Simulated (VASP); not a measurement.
# Mg8S7 (a cell with a defect) in VASP: a series of runs

The runs below take Mg8S7 (a cell with a defect) through single point, with PBEsol.

Program: VASP 6.6.1. These are calculated values, not measurements. Logs are shortened: lines on timing, memory, paths and dates and some standing lists are left out, and cuts for length are marked.

## (1) The cell of the first run

The cell holds a defect, 15 atoms: a = 7.575 Å, b = 7.575 Å, c = 8.058 Å, α = 105.42°, β = 105.42°, γ = 115.74°.

## (2) Single point, PBEsol (atoms taken out, then relaxed in part)

Contents of INCAR:

```
SYSTEM = Mg8S7
  PREC = Accurate
  ENCUT = 520
  EDIFF = 1E-6
  ISMEAR = 0
  SIGMA = 0.05
  LREAL = Auto
  LASPH = .TRUE.
  NELM = 100
  ALGO = Normal
  ISIF = 2
  LWAVE = .FALSE.
  LCHARG = .FALSE.
  GGA = PS
  NBANDS = 42
  NELECT = 56.0
```

Contents of KPOINTS:

```
regular mesh
0
G
  4 4 4
  0 0 0
```

Contents of POSCAR:

```
Mg8S7
1.0
    4.0287906947      0.0000000000     -6.4151922106
    4.0287906947      0.0000000000      6.4151922106
   -4.0287906947     -6.9780701763      0.0000000000
Mg S
8 7
Direct
    0.9478043602      0.4642734498      0.3626715075
    0.3983980577      0.9148671473      0.3626715075
    0.8993819990      0.4223351098      0.8217171089
    0.3928824862      0.8937887208      0.7866712070
    0.3238685165      0.3377395277      0.1616080442
    0.8899633641      0.7718728586      0.1618362227
    0.3322691213      0.3231534258      0.6697886380
    0.8466352122      0.8375195167      0.6697886380
    0.1270408313      0.5336875286      0.1607283599
    0.6580737634      0.0296490145      0.6708367310
    0.1411877165      0.5127629676      0.6708367310
    0.7171688037      0.6023745417      0.3332665270
    0.2308919854      0.1160977233      0.3332665270
    0.7127260150      0.6129149792      0.8256409942
    0.2377464405      0.1042581488      0.8420045893
```

Potentials or basis: VASP PAW PBE potentials, release 64 (Mg, S).

The run is started by

```bash
$ cat potpaw_PBE.64/Mg/POTCAR potpaw_PBE.64/S/POTCAR > POTCAR
$ mpirun -np 1 vasp_std > vasp.out
```

OUTCAR:

```text
SYSTEM = Mg8S7
   PREC = Accurate
   ENCUT = 520
   EDIFF = 1E-6
   ISMEAR = 0
   LREAL = Auto
   LASPH = .TRUE.
   NELM = 100
   ISIF = 2
   GGA = PS
   NELECT = 56.0

 ion  position               nearest neighbor table
   1  0.948  0.464  0.363-  11 2.36  12 2.39   9 2.40   6 3.28   4 3.47   2 3.63
   2  0.398  0.915  0.363-  10 2.36  13 2.39   9 2.40   6 3.28   4 3.47   1 3.63
   3  0.899  0.422  0.822-  10 2.42  11 2.42  14 2.42   9 2.48   6 3.31
   4  0.393  0.894  0.787-  15 2.38  10 2.38  11 2.38   2 3.47   1 3.47
   5  0.324  0.338  0.162-  15 2.42  13 2.44  12 2.44   9 2.52
   6  0.890  0.772  0.162-  14 2.35  12 2.39  13 2.39   9 3.05   1 3.28   2 3.28   3 3.31
   7  0.332  0.323  0.670-  14 2.41  15 2.43  11 2.44  13 2.45
   8  0.847  0.838  0.670-  14 2.41  15 2.43  10 2.44  12 2.45
   9  0.127  0.534  0.161-   1 2.40   2 2.40   3 2.48   5 2.52   6 3.05
  10  0.658  0.030  0.671-   2 2.36   4 2.38   3 2.42   8 2.44
  11  0.141  0.513  0.671-   1 2.36   4 2.38   3 2.42   7 2.44
  12  0.717  0.602  0.333-   1 2.39   6 2.39   5 2.44   8 2.45
  13  0.231  0.116  0.333-   2 2.39   6 2.39   5 2.44   7 2.45
  14  0.713  0.613  0.826-   6 2.35   7 2.41   8 2.41   3 2.42
  15  0.238  0.104  0.842-   4 2.38   5 2.42   7 2.43   8 2.43

  LATTYP: Found a face centered orthorhombic cell.
 ALAT       =     8.0575813894
 B/A-ratio  =     1.5923369310
 C/A-ratio  =     1.7320508076

  Lattice vectors:

 A1 = (   0.0000000000,  -6.9780701763,   6.4151922106)
 A2 = (   4.0287906947,  -6.9780701763,   0.0000000000)
 A3 = (   4.0287906947,   0.0000000000,   6.4151922106)

Analysis of symmetry for initial positions (statically):
=====================================================================
 Subroutine PRICEL returns:
 Original cell was already a primitive cell.

 Routine SETGRP: Setting up the symmetry group for a
 face centered orthorhombic supercell.

 Subroutine GETGRP returns: Found  2 space group operations
 (whereof  1 operations were pure point group operations)
 out of a pool of  8 trial point group operations.

The static configuration has the point symmetry C_1 .
 The point group associated with its full space group is C_1h.

Analysis of symmetry for dynamics (positions and initial velocities):
=====================================================================
 Subroutine PRICEL returns:
 Original cell was already a primitive cell.

 Routine SETGRP: Setting up the symmetry group for a
 face centered orthorhombic supercell.

 Subroutine GETGRP returns: Found  2 space group operations
 (whereof  1 operations were pure point group operations)
 out of a pool of  8 trial point group operations.

The dynamic configuration has the point symmetry C_1 .
 The point group associated with its full space group is C_1h.

 Subroutine INISYM returns: Found  2 space group operations
 (whereof  1 operations are pure point group operations),
 and found     1 'primitive' translations

----------------------------------------------------------------------------------------

                                     Primitive cell

  volume of cell :     360.7030

  direct lattice vectors                    reciprocal lattice vectors
     4.028790695  0.000000000 -6.415192211     0.124106720 -0.071653048 -0.077939987
     4.028790695  0.000000000  6.415192211     0.124106720 -0.071653048  0.077939987
    -4.028790695 -6.978070176  0.000000000     0.000000000 -0.143306097  0.000000000

  length of vectors
     7.575344584  7.575344584  8.057581389     0.163129639  0.163129639  0.143306097

  position of ions in fractional coordinates (direct lattice)
     0.947804360  0.464273450  0.362671507
     0.398398058  0.914867147  0.362671507
     0.899381999  0.422335110  0.821717109
     0.392882486  0.893788721  0.786671207
     0.323868516  0.337739528  0.161608044
     0.889963364  0.771872859  0.161836223
     0.332269121  0.323153426  0.669788638
     0.846635212  0.837519517  0.669788638
     0.127040831  0.533687529  0.160728360
     0.658073763  0.029649015  0.670836731
     0.141187716  0.512762968  0.670836731
     0.717168804  0.602374542  0.333266527
     0.230891985  0.116097723  0.333266527
[... 32 lines left out ...]
     0.031026680 -0.017913262 -0.019484997     0.250000000  0.000000000  0.000000000
     0.031026680 -0.017913262  0.019484997     0.000000000  0.250000000  0.000000000
     0.000000000 -0.035826524  0.000000000     0.000000000  0.000000000  0.250000000

  Length of vectors
     0.040782410  0.040782410  0.035826524

  Shift w.r.t. Gamma in fractional coordinates (k-lattice)
     0.000000000  0.000000000  0.000000000

 Subroutine IBZKPT returns following result:
 ===========================================

 Found     24 irreducible k-points:

 Following reciprocal coordinates:
            Coordinates               Weight
  0.000000  0.000000  0.000000      1.000000
  0.250000  0.000000  0.000000      4.000000
[... 24 lines left out ...]
   NELM   =    100;   NELMIN=  2; NELMDL= -5     # of ELM steps
   EDIFF  = 0.1E-05   stopping-criterion for ELM
   LREAL  =      T    real-space projection
   EDIFFG = 0.1E-04   stopping-criterion for IOM
   NSW    =      0    number of steps for IOM
   IBRION =     -1    ionic relax: 0-MD 1-quasi-New 2-CG
   NFREE  =      0    steps in history (QN), initial steepest desc. (CG)
   ISIF   =      2    stress and relaxation
   ISYM   =      2    0-nonsym 1-usesym 2-fastsym
   POTIM  = 0.5000    time-step for ionic-motion
   TEBEG  =    0.0;   TEEND  =   0.0 temperature during run
   PSTRESS=    0.0 pullay stress
   NELECT =      56.0000    total number of electrons
   NUPDOWN=      -1.0000    fix difference up-down
   EMIN   =  10.00;   EMAX   =-10.00  energy-range for DOS
   EFERMI =   0.00;   METHOD = LEGACY
   ISMEAR =     0;   SIGMA  =   0.05  broadening in eV -4-tet -1-fermi 0-gaus
   EFERMI_NEDOS =   21; number of points for ismear=-14 and -15
   IALGO  =     38    algorithm
   IMIX   =      4    mixing-type and parameters
     AMIX     =   0.40;   BMIX     =  1.00
     AMIX_MAG =   1.60;   BMIX_MAG =  1.00
  volume/ion in A,a.u.               =      24.05       162.28
  Fermi-wavevector in a.u.,A,eV,Ry     =   0.879875  1.662722 10.533357  0.774180
  Thomas-Fermi vector in A             =   2.000158
   LORBIT       =      0    0 simple, 1 ext, 2 COOP (PROOUT), +10 PAW based schemes
   GGA     = PS    functional components
   LHFCALC =     F    Hartree Fock is set to
   AEXX    =    0.0000 exact exchange contribution
   IVDW    =     0    specifies the selected vdW correction
   LEPSILON=     F    determine dielectric tensor
   LRPA    =     F    only Hartree local field effects (RPA)
 non-spin polarized calculation
 Gauss-broadening in eV      SIGMA  =   0.05
  energy-cutoff  :      520.00
  volume of cell :      360.70
 maximum number of plane-waves:      9744
   NGX = 29   NGY = 29   NGZ = 29

 number of electron      56.0000001 magnetization

 Free energy of the ion-electron system (eV)
  ---------------------------------------------------
  ext. energy  EPLUGINS =         0.00000000
  ---------------------------------------------------
  free energy    TOTEN  =       -68.46154277 eV

  energy without entropy =      -68.46154277  energy(sigma->0) =      -68.46154277

 E-fermi :   0.8698     XC(G=0):  -7.9916

 val. band max:        0.6082811830   @ k =   0.0000   0.0000   0.0000
 cond. band min:       2.9610351628   @ k =   0.0000   0.0000   0.0000
 fundamental gap:      2.3527539798
 Fermi energy:         0.8697792358

 k-point     1 :       0.0000    0.0000    0.0000
  band No.  band energies     occupation
      1     -10.6154      2.00000
      2     -10.0959      2.00000
      3      -9.9538      2.00000
      4      -9.9347      2.00000
      5      -9.8320      2.00000
      6      -9.6866      2.00000
[... 1021 lines left out ...]
     39       7.1978      0.00000
     40       7.3645      0.00000
 [bands above 40 left out]

------------------------ aborting loop because EDIFF is reached ----------------------------------------

  FORCE on cell =-STRESS in cart. coord.  units (eV):
  Direction    XX          YY          ZZ          XY          YZ          ZX
  --------------------------------------------------------------------------------------
  -------------------------------------------------------------------------------------
  Total       -8.4471209     -7.9964074    -11.4624343      0.0000000      0.0494868      0.0000000
  in kB      -37.5205838    -35.5185959    -50.9140607      0.0000000      0.2198115      0.0000000
  external PRESSURE =     -41.3177468 kB  Pullay stress =       0.0000000 kB

 VOLUME and BASIS-vectors are now :
 -----------------------------------------------------------------------------
  energy-cutoff  :      520.00
  volume of cell :      360.70
      direct lattice vectors                 reciprocal lattice vectors
     4.028790695  0.000000000 -6.415192211     0.124106720 -0.071653048 -0.077939987
     4.028790695  0.000000000  6.415192211     0.124106720 -0.071653048  0.077939987
    -4.028790695 -6.978070176  0.000000000     0.000000000 -0.143306097  0.000000000

 POSITION                                       TOTAL-FORCE (eV/Angst)
 -----------------------------------------------------------------------------------
      4.22784     -2.53075     -3.10194         0.014481     -0.003345      0.006388
      3.82974     -2.53075      3.31325        -0.014481     -0.003345      0.006388
      2.01440     -5.73400     -3.06035        -0.000000     -0.007906      0.007721
      2.01440     -5.48945      3.21341         0.000000      0.013489      0.006569
      2.01440     -1.12771      0.08899         0.000000     -0.004843      0.017846
      6.04319     -1.12930     -0.75757         0.000000     -0.005093     -0.011354
     -0.05788     -4.67383     -0.05848         0.001775      0.005919     -0.003673
      4.08667     -4.67383     -0.05848        -0.001775      0.005919     -0.003673
      2.01440     -1.12157      2.60872         0.000000      0.009266     -0.025750
      0.06803     -4.68115     -4.03147         0.001182     -0.005925     -0.002307
     -0.06803     -4.68115      2.38373        -0.001182     -0.005925     -0.002307
      3.97350     -2.32556     -0.73643        -0.004371     -0.004510      0.000873
      0.05529     -2.32556     -0.73643         0.004371     -0.004510      0.000873
      2.01440     -5.76138     -0.64031         0.000000      0.008571      0.002878
     -2.01440     -5.87557     -0.85635         0.000000      0.002237     -0.000472
 -----------------------------------------------------------------------------------
    total drift:                               -0.000001     -0.000797      0.000336

  FREE ENERGIE OF THE ION-ELECTRON SYSTEM (eV)
  ---------------------------------------------------
  free  energy   TOTEN  =       -68.4615427661 eV

  energy  without entropy=      -68.4615427661  energy(sigma->0) =      -68.46154277
```

Run time: 17 min. Hardware: 1 thread of Intel Xeon 6975P-C (Granite Rapids), shared host; peak memory 0.55 GiB.

Results:

```yaml
Free_energy: -68.4615 eV
Largest_force: 0.027 eV/Å
```

Forces in eV/Å, atoms in the order of the input:
```
Mg   0.014 -0.003  0.006
Mg  -0.014 -0.003  0.006
Mg   0.000 -0.008  0.008
Mg   0.000  0.013  0.007
Mg   0.000 -0.005  0.018
Mg   0.000 -0.005 -0.011
Mg   0.002  0.006 -0.004
Mg  -0.002  0.006 -0.004
S    0.000  0.009 -0.026
S    0.001 -0.006 -0.002
S   -0.001 -0.006 -0.002
S   -0.004 -0.005  0.001
S    0.004 -0.005  0.001
S    0.000  0.009  0.003
S    0.000  0.002  0.000
```

Levels at points of the mesh, in eV from the Fermi level:
| k point | band 25 | band 26 | band 27 | band 28 | band 29 | band 30 | band 31 | band 32 |
| --- | --- | --- | --- | --- | --- | --- | --- | --- |
| (0.00, 0.00, 0.00) | -0.59 | -0.35 | -0.28 | -0.26 | 2.09 | 3.24 | 4.41 | 4.58 |
| (0.50, 0.00, 0.00) | -0.61 | -0.59 | -0.53 | -0.44 | 3.27 | 3.98 | 4.16 | 4.99 |
| (0.00, 0.50, 0.00) | -0.66 | -0.61 | -0.49 | -0.43 | 3.31 | 4.03 | 4.32 | 4.85 |
| (0.50, 0.50, 0.00) | -0.56 | -0.55 | -0.37 | -0.32 | 2.79 | 3.77 | 4.32 | 4.62 |
| (0.00, 0.00, 0.50) | -0.68 | -0.62 | -0.32 | -0.32 | 3.02 | 3.93 | 4.21 | 4.97 |
| (0.50, 0.50, 0.50) | -0.88 | -0.87 | -0.62 | -0.53 | 3.50 | 4.16 | 4.44 | 4.84 |

Caveat: the cell carries a net charge on a neutralising background, which shifts energy and pressure; the cell differs from its parent crystal (atoms taken out, then relaxed in part); the cell is charged against a uniform background, so pressure and absolute levels hang on convention; the PAW data sets were made with another functional, which shifts forces and pressure a little.

## (3) Single point, PBEsol

Contents of INCAR:

```
ALGO     = Normal         # electronic algorithm
EDIFF    = 1E-6           # SCF threshold, eV
ENCUT    = 520            # plane-wave cutoff, eV
GGA      = PS             # functional
ISIF     = 2              # what is computed and relaxed
ISMEAR   = 0              # smearing method
LASPH    = T              # aspherical terms in the spheres
LCHARG   = F              # write CHGCAR
LREAL    = Auto         
LWAVE    = F              # write WAVECAR
NBANDS   = 42             # bands
NELECT   = 56.0         
NELM     = 60             # most SCF steps
PREC     = Accurate       # precision mode
SIGMA    = 0.05           # smearing width, eV
```

Contents of KPOINTS:

```
k-points
0
Gamma
  4 4 4
```

Contents of POSCAR:

```
Mg8S7
1.0
    4.0287906947      0.0000000000     -6.4151922106
    4.0287906947      0.0000000000      6.4151922106
   -4.0287906947     -6.9780701763      0.0000000000
Mg S
8 7
Direct
    0.9478043217      0.4642733693      0.3626714745
    0.3983980733      0.9148670880      0.3626714745
    0.8993819429      0.4223351298      0.8217171589
    0.3928824335      0.8937887033      0.7866712230
    0.3238684696      0.3377394492      0.1616080050
    0.8899633707      0.7718729105      0.1618362916
    0.3322691142      0.3231534092      0.6697886209
    0.8466352496      0.8375195446      0.6697886209
    0.1270407829      0.5336875231      0.1607283922
    0.6580737702      0.0296489518      0.6708367617
    0.1411877483      0.5127630530      0.6708367617
    0.7171687849      0.6023745627      0.3332664965
    0.2308919717      0.1160977495      0.3332664965
    0.7127259880      0.6129149490      0.8256410232
    0.2377464717      0.1042581876      0.8420045731
```

Potentials or basis: VASP PAW PBE potentials, release 64 (Mg, S).

The run is started by

```bash
$ cat potpaw_PBE.64/Mg/POTCAR potpaw_PBE.64/S/POTCAR > POTCAR
$ mpirun -np 1 vasp_std > vasp.out
```

Wall time 17 min (1 thread of Intel Xeon 6975P-C (Granite Rapids), shared host); peak memory 0.55 GiB.

Results (log left out):

* Free energy: -68.4615 eV
* Largest force: 0.027 eV/Å

Forces on the atoms (eV/Å):
```
Mg   0.014 -0.003  0.006
Mg  -0.014 -0.003  0.006
Mg   0.000 -0.008  0.008
Mg   0.000  0.013  0.007
Mg   0.000 -0.005  0.018
Mg   0.000 -0.005 -0.011
Mg   0.002  0.006 -0.004
Mg  -0.002  0.006 -0.004
S    0.000  0.009 -0.026
S    0.001 -0.006 -0.002
S   -0.001 -0.006 -0.002
S   -0.004 -0.005  0.001
S    0.004 -0.005  0.001
S    0.000  0.009  0.003
S    0.000  0.002  0.000
```

Levels at points of the mesh, in eV from the Fermi level:
| k point | band 25 | band 26 | band 27 | band 28 | band 29 | band 30 | band 31 | band 32 |
| --- | --- | --- | --- | --- | --- | --- | --- | --- |
| (0.00, 0.00, 0.00) | -0.59 | -0.35 | -0.28 | -0.26 | 2.09 | 3.24 | 4.41 | 4.58 |
| (0.50, 0.00, 0.00) | -0.61 | -0.59 | -0.53 | -0.44 | 3.27 | 3.98 | 4.16 | 4.99 |
| (0.00, 0.50, 0.00) | -0.66 | -0.61 | -0.49 | -0.43 | 3.31 | 4.03 | 4.32 | 4.85 |
| (0.50, 0.50, 0.00) | -0.56 | -0.55 | -0.37 | -0.32 | 2.79 | 3.77 | 4.32 | 4.62 |
| (0.00, 0.00, 0.50) | -0.68 | -0.62 | -0.32 | -0.32 | 3.02 | 3.93 | 4.21 | 4.97 |
| (0.50, 0.50, 0.50) | -0.88 | -0.87 | -0.62 | -0.53 | 3.50 | 4.16 | 4.44 | 4.84 |

Caveat: the cell carries a net charge on a neutralising background, which shifts energy and pressure; the cell is charged against a uniform background, so pressure and absolute levels hang on convention; the PAW data sets were made with another functional, which shifts forces and pressure a little.

## (4) Single point, PBEsol

Contents of INCAR:

```
ALGO = Normal
EDIFF = 1E-6
ENCUT = 520
GGA = PS
ISIF = 2
ISMEAR = 0
LASPH = T
LCHARG = F
LREAL = Auto
LWAVE = F
NBANDS = 42
NELECT = 56.0
NELM = 80
PREC = Accurate
SIGMA = 0.05
```

KPOINTS is that of step 3.

Contents of POSCAR:

```
Mg8S7
1.0
    4.0287906947      0.0000000000     -6.4151922106
    4.0287906947      0.0000000000      6.4151922106
   -4.0287906947     -6.9780701763      0.0000000000
Mg S
8 7
Direct
    0.9781268022      0.3600368261      0.3381635524
    0.4122607034      0.9261313548      0.3383919824
    0.9124807621      0.4033650735      0.8302117711
    0.4268466278      0.9177309064      0.8302117711
    0.2857264571      0.3021953324      0.1373285129
    0.8351331322      0.8516020074      0.1373285129
    0.3276646731      0.3506178435      0.6782825166
    0.8562109714      0.8571174135      0.7133283092
    0.1476257077      0.5328313132      0.1667336342
    0.6457418874      0.0122539315      0.6579958189
    0.1370849192      0.5372740197      0.6743589389
    0.6339022726      1.0191078782      0.1667336342
    0.2163128090      0.1229587862      0.3392715952
    0.7203508909      0.5919263678      0.8291630571
    0.2372366893      0.1088121662      0.8291630571
```

The run is started by

```bash
$ cat potpaw_PBE.64/Mg/POTCAR potpaw_PBE.64/S/POTCAR > POTCAR
$ mpirun -np 1 vasp_std > vasp.out
```

Run time: 15 min. Hardware: 1 thread of Intel Xeon 6975P-C (Granite Rapids), shared host; peak memory 0.55 GiB.

The run converged. Its results:

```
Free energy   : -68.4615 eV
Largest force : 0.027 eV/Å
```

Forces on the atoms (eV/Å):
```
Mg   0.000  0.005 -0.011
Mg   0.000  0.005  0.018
Mg   0.002 -0.006 -0.004
Mg  -0.002 -0.006 -0.004
Mg  -0.014  0.003  0.006
Mg   0.014  0.003  0.006
Mg   0.000  0.008  0.008
Mg   0.000 -0.013  0.007
S    0.004  0.005  0.001
S    0.000 -0.002  0.000
S    0.000 -0.009  0.003
S   -0.004  0.005  0.001
S    0.000 -0.009 -0.026
S   -0.001  0.006 -0.002
S    0.001  0.006 -0.002
```

Levels at points of the mesh, in eV from the Fermi level:
```csv
k point,band 26,band 27,band 28,band 29,band 30,band 31
"(0.00, 0.00, 0.00)",-0.35,-0.28,-0.26,2.09,3.24,4.41
"(0.50, 0.00, 0.00)",-0.61,-0.49,-0.43,3.31,4.03,4.32
"(0.00, 0.50, 0.00)",-0.59,-0.53,-0.44,3.27,3.99,4.16
"(0.50, 0.50, 0.00)",-0.55,-0.37,-0.32,2.79,3.77,4.32
"(0.00, 0.00, 0.50)",-0.62,-0.32,-0.32,3.02,3.93,4.21
"(0.50, 0.50, 0.50)",-0.87,-0.62,-0.53,3.50,4.16,4.44
```

Caveat: the cell carries a net charge on a neutralising background, which shifts energy and pressure; the cell is charged against a uniform background, so pressure and absolute levels hang on convention; the PAW data sets were made with another functional, which shifts forces and pressure a little.
